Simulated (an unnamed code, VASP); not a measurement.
**CdF: VASP beside the unnamed code**

Contents of INCAR:

```
PREC = Accurate ; ENCUT = 520
EDIFF = 1E-7 ; ISMEAR = -1
SIGMA = 0.05 ; LREAL = F
LASPH = T ; NELM = 60
ALGO = Normal ; ISIF = 2
LWAVE = F ; LCHARG = F
GGA = PE ; NBANDS = 16
```

Contents of KPOINTS:

```
Automatic mesh
0
Gamma
  9 9 9
```

The input POSCAR:

```
CdF
1.0
    0.0000000000      2.5312012400      2.5312012400
    2.5312012400      0.0000000000      2.5312012400
    2.5312012400      2.5312012400      0.0000000000
Cd F
1 1
Direct
    0.0002720000      0.0010810000      0.0009430000
    0.4908510000      0.4975600000      0.5183100000
```

File input.yaml:

```yaml
crystal:
  lattice:
    - [0.0, 2.53120124, 2.53120124]
    - [2.53120124, 0.0, 2.53120124]
    - [2.53120124, 2.53120124, 0.0]
  atoms:
    - { symbol: Cd, position: [0.000272, 0.001081, 0.000943] }
    - { symbol: F, position: [0.490851, 0.49756, 0.51831] }
kpoints:
  mp_grid: { grid: [9, 9, 9] }
scf:
  occupations: { method: fermi_dirac, width: 0.05 }
hamiltonian:
  xc: pbe
  pseudopotentials: { kind: all_electron, lapw: { basis_error: 0.001 } }
output:
  forces: true
  stress: true
  eigenvalues: true
  populations: true
```

Change from the starting cell: atoms moved at random, drawn with an rms of 0.05 Å.

Alike in both runs: task single point; functional PBE; k mesh 9 × 9 × 9; occupations fermi-dirac, width 0.05 eV; no spin polarisation.

|  | VASP | unnamed code |
| --- | --- | --- |
| version | VASP 6.6.1 | unnamed code |
| potentials or method | VASP PAW PBE potentials, release 64 (Cd, F), cutoff 520 eV | all-electron LAPW, scalar-relativistic |

|  | VASP | unnamed code | unnamed code less VASP |
| --- | --- | --- | --- |
| gap on the k mesh at the Fermi level (eV) | none | none | - |
| pressure (GPa) | 4.6 | 4.4 | -0.23 |
| rms of the force components (eV/Å) | 0.024 | 0.019 | -0.0043 |

Atom by atom the forces differ by 0.004 eV/Å (rms over components). A gap of «none» marks a metal or a gap that the smearing closes. The unnamed code ran all-electron here, and VASP with PAW potentials.

Run times:

|  | VASP | unnamed code |
| --- | --- | --- |
| wall time | not given | 95 s |
| run on | 1 core | 1 thread |
| processor | Intel Xeon Platinum 8488C (Sapphire Rapids) | Arm Neoverse V1 |
| launch command | `mpirun -np 1 vasp_std > vasp.out` | `dft run input.yaml --threads 1 --pin off --max-ram 3072MiB --backend cpu --events-out ev --progress --plain --runs-dir out` |

Each time is that of a single run on a shared host, so it is rough. A run may also have computed things that aren't shown. The unnamed code was a development build. These times show the scale of the cost.
